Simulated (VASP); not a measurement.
# SrCl2: single point with LDA

Crystal: SrCl2.

```
Sr Cl
1.0
     0.00000    3.48550    3.48550
     3.48550    0.00000    3.48550
     3.48550    3.48550    0.00000
Sr Cl
1 2
Direct
  0.04304 0.87089 0.95696
  0.25000 0.25000 0.25000
  0.75000 0.75000 0.75000
```

This cell differs from its parent crystal: atom 1 (Sr) moved by (-0.600, -0.300) A along x and z.

```json
{"Program": "VASP 6.6.1", "Task": "single point", "Functional": "LDA", "Potentials or basis": "VASP PAW LDA potentials, release 64 (Sr_sv, Cl)", "Cutoff": "500 eV", "k mesh": "6 × 6 × 6", "Occupations": "gaussian, width 0.05 eV", "Spin": "no spin polarisation"}
```

```json
{
  "Pressure": "3.2 GPa",
  "Largest force": "2.742 eV/Å",
  "Band gap on the k mesh": "4.69 eV (least direct gap 5.13 eV)"
}
```

Forces on the atoms (eV/Å):
```
Sr   2.057  0.000  1.814
Cl  -1.028  1.140 -0.907
Cl  -1.028 -1.140 -0.907
```

Stress tensor (GPa, compression positive):
```
1.00 0.00 3.96
0.00 5.30 0.00
3.96 0.00 3.36
```

Levels at points of the mesh, in eV from the valence-band top:
| k point | band 9 | band 10 | band 11 | band 12 | band 13 | band 14 | band 15 | band 16 |
| --- | --- | --- | --- | --- | --- | --- | --- | --- |
| (0.00, 0.00, 0.00) | -2.03 | -0.76 | -0.57 | -0.55 | 4.69 | 5.81 | 7.05 | 7.42 |
| (0.50, 0.00, 0.00) | -1.59 | -1.33 | -1.29 | -1.22 | 6.26 | 6.68 | 7.04 | 7.82 |
| (0.00, 0.50, 0.00) | -1.64 | -1.33 | -1.23 | -1.15 | 5.71 | 6.47 | 6.83 | 8.05 |
| (0.50, 0.50, 0.00) | -2.06 | -1.13 | -0.35 | -0.03 | 5.26 | 6.45 | 6.87 | 7.01 |
| (0.00, 0.50, 0.50) | -1.99 | -0.69 | -0.51 | -0.14 | 5.43 | 6.57 | 7.45 | 7.79 |
| (0.50, 0.00, 0.50) | -2.05 | -1.14 | -0.36 | 0.00 | 5.13 | 6.42 | 6.82 | 6.88 |

Run time: 75 s on 1 thread of Intel Xeon 8481C (shared host), peak memory 0.23 GiB.

Caveat: the cell differs from its parent crystal (atom 1 (Sr) moved by (-0.600, -0.300) A along x and z); the cell stands under pressure; forces of over 1 eV/Å act on the atoms, so gaps and moduli don't describe the material at rest. A k mesh can miss the band edges.
